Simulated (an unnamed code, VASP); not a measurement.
# SnO2: VASP beside the unnamed code

```
CELL_PARAMETERS angstrom
1.57561 0.90968 4.67745
-1.57561 0.90968 4.67745
0.00000 -1.81936 4.67745
ATOMIC_POSITIONS crystal
Sn 0.50000 0.50000 0.50000
O 0.23717 0.23717 0.23717
O 0.76283 0.76283 0.76283
```

Alike in both runs: task single point; functional r2SCAN; k mesh 8 × 8 × 8; no spin polarisation.

|  | VASP | unnamed code |
| --- | --- | --- |
| version | VASP 6.6.1 | unnamed code |
| potentials or method | VASP PAW PBE potentials, release 64 (Sn_d, O), cutoff 520 eV | plane waves, PAW |
| occupations | gaussian, width 0.01 eV | fixed |
| valence electrons in the cell | 26 | 26 |

|  | VASP | unnamed code | unnamed code less VASP |
| --- | --- | --- | --- |
| pressure (GPa) | 6.9 | 5.6 | -1.26 |
| traceless stress, the component that is largest in VASP (GPa) | -5.01 | -4.29 | +0.729 |

VASP's potentials were made for PBE, not for r2SCAN.

How long it took:

|  | VASP | unnamed code |
| --- | --- | --- |
| wall time | not given | 5.3 s |
| run on | 1 core | 1 thread |
| processor | Intel Xeon Platinum 8559C (Emerald Rapids) | Intel Xeon at 2.3 GHz |
| launch command | `mpirun -np 1 vasp_std > vasp.out` | not recorded |

Each time is that of a single run on a host shared with other jobs, which can slow it. A time includes anything else that the run computed. The unnamed code was a development build. These times show the scale of the cost.
